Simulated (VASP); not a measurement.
# Li3Pr: single point with PBE

Li3Pr:

```
Pr Li
1.0
     0.00000    3.60352    3.60352
     3.60352    0.00000    3.60352
     3.60352    3.60352    0.00000
Pr Li
1 3
Direct
  0.00000 0.00000 0.00000
  0.50000 0.50000 0.50000
  0.75000 0.75000 0.75000
  0.25000 0.25000 0.25000
```

| Quantity | Value |
| --- | --- |
| Program | VASP 6.6.1 |
| Task | single point |
| Functional | PBE |
| Potentials or basis | VASP PAW PBE potentials, release 64 (Pr, Li_sv) |
| Cutoff | 520 eV |
| k mesh | 6 × 6 × 6 |
| Occupations | fermi-dirac, width 0.05 eV |
| Spin | collinear spin, ferromagnetic start |
| Starting moments | [2.0, 0.0, 0.0, 0.0] μB |

```
Net moment                                            : 4.08 μB per cell
Site moments                                          : Pr +2.48; Li +0.01, +0.04 (each value once) μB
Valence electrons inside the program's atomic spheres : Pr 10.04; Li 2.08, 2.10 (each value once)
```

Levels at points of the mesh, in eV from the Fermi level:
Spin up:
| k point | band 10 | band 11 | band 12 | band 13 | band 14 | band 15 | band 16 | band 17 |
| --- | --- | --- | --- | --- | --- | --- | --- | --- |
| (0.00, 0.00, 0.00) | -0.36 | -0.36 | -0.07 | -0.07 | -0.07 | 0.48 | 0.48 | 0.48 |
| (0.50, 0.00, 0.00) | -0.38 | -0.38 | -0.17 | -0.17 | -0.07 | 0.53 | 0.61 | 0.61 |
| (0.50, 0.50, 0.00) | -0.60 | -0.29 | -0.29 | -0.14 | 0.59 | 0.59 | 0.63 | 0.86 |
Spin down:
```
           k point  band 7  band 8  band 9  band 10  band 11  band 12
(0.00, 0.00, 0.00)  -17.18   -3.17    0.49     0.49     0.49     1.53
(0.50, 0.00, 0.00)  -17.19   -1.67   -0.77     0.30     0.30     1.60
(0.50, 0.50, 0.00)  -17.20   -1.50   -0.04     0.24     1.08     1.08
```

It took 3.4 min on 1 thread of Intel(R) Xeon(R) Platinum 8259CL CPU @ 2.50GHz (Skylake/Cascade Lake), with other jobs on the host, peak memory 0.32 GiB.

Caveat: the magnetic or orbital state may not be the lowest; spin-orbit coupling is left out, which moves the levels of the heavy elements; semilocal functionals describe open f shells poorly, which spoils levels, moments and volumes. The state reached can hang on the start; a lower one may exist.
